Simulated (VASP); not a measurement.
A run of VASP 6.6.1 is set up as follows.

The input INCAR:

```
SYSTEM = CaHBr
  ALGO = Normal
  EDIFF = 1E-6
  ENCUT = 400
  GGA = PE
  GGA_COMPAT = .False.
  ISIF = 2
  ISMEAR = 1
  LASPH = .True.
  LCHARG = .True.
  LELF = .True.
  LREAL = .False.
  LVHAR = .True.
  LWAVE = .False.
  NBANDS = 27
  NELM = 120
  NELMDL = -8
  PREC = Accurate
  SIGMA = 0.15
```

Contents of KPOINTS:

```
k-points
0
Gamma
  4 4 1
  0 0 0
```

POSCAR

```
CaHBr
1.0
   -3.7273600000      0.0000000000      0.0000000000
    0.0103710000      3.8816680000      0.0000000000
    0.0000000000      0.0000000000    -19.3064330000
Ca H Br
2 2 2
Direct
    0.5157811292      0.0026949755      0.7278361052
    0.0648358355      0.4838973864      0.8616219267
    0.0103290486      0.9746487850      0.7952907199
    0.6026699916      0.5362086608      0.7716957348
    0.5197642539      0.0229957843      0.9421269584
    0.9012662263      0.4788044727      0.6447649858
```

Potentials or basis: VASP PAW PBE potentials, release 64 (Ca_sv, H, Br).

Run with:

```console
$ cat potpaw_PBE.64/Ca_sv/POTCAR potpaw_PBE.64/H/POTCAR potpaw_PBE.64/Br/POTCAR > POTCAR
$ mpirun -np 1 vasp_std > vasp.out
```

Predict the band gap on the k mesh.

3.18 eV.

What does it give for the largest force?

1.790 eV/Å.

Forces on the atoms (eV/Å):
```
Ca   0.236  0.326  1.219
Ca   0.342  0.255  0.159
H   -0.314  0.265 -0.247
H    0.484 -0.841 -1.505
Br  -0.173 -0.134  0.434
Br  -0.574  0.129 -0.060
```

Caveat: the k points lie up to 0.42 Å⁻¹ apart; there is no dipole correction, which matters where the two faces differ.

Run time: the PBE single point behind this (6 atoms in its input) took 2.5 min of wall time on one MPI rank of Intel Xeon 8481C. The host was shared, so the time is rough.
